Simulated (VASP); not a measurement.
Input of a VASP 6.6.1 run:

Contents of INCAR:

```
  PREC = Accurate
  ENCUT = 600
  EDIFF = 1E-6
  ISMEAR = 0
  SIGMA = 0.1
  LREAL = F
  LASPH = T
  NELM = 120
  ALGO = Normal
  ISIF = 2
  LWAVE = F
  LCHARG = F
  GGA = PE
  NBANDS = 22
  GGA_COMPAT = F
```

The input KPOINTS:

```
regular mesh
0
Gamma
  8 8 8
```

POSCAR

```
Al3VF
1.0
    4.6313034722      0.0000000000      0.0000000000
    0.0000000000      4.6313034722      0.0000000000
    0.0000000000      0.0000000000      5.1522070061
Al V F
3 1 1
Direct
    0.0000000000      0.5000000000      0.3865310059
    0.5000000000      0.0000000000      0.3865310059
    0.5000000000      0.5000000000      0.0989092047
    0.5000000000      0.5000000000      0.5882625279
    0.0000000000      0.0000000000      0.3123662757
```

Potentials or basis: VASP PAW PBE potentials, release 64 (Al, V_sv, F).

Run with:

```sh
$ cat potpaw_PBE.64/Al/POTCAR potpaw_PBE.64/V_sv/POTCAR potpaw_PBE.64/F/POTCAR > POTCAR
$ mpirun -np 1 vasp_std > vasp.out
```

Q: Predict the pressure.

A: -0.1 GPa.

Q: Estimate the band gap on the k mesh.

A: Zero (an odd number of electrons rules out a gap without spin polarisation).

Q: What does it give for the largest force?

A: 0.016 eV/Å.

Forces in eV/Å, atoms in the order of the input:
```
Al   0.000  0.000 -0.004
Al   0.000  0.000 -0.004
Al   0.000  0.000 -0.011
V    0.000  0.000  0.016
F    0.000  0.000  0.003
```

Caveat: the run has no spin polarisation. With open d or f shells a metallic result of PBE can be an artefact of self-interaction; +U or a hybrid may open a gap.

Time and hardware: the PBE single point behind this (5 atoms in its input) took 3.7 min on one MPI rank of Intel Xeon Platinum 8259CL (Skylake/Cascade Lake). The host was shared with other jobs, which can slow a run.
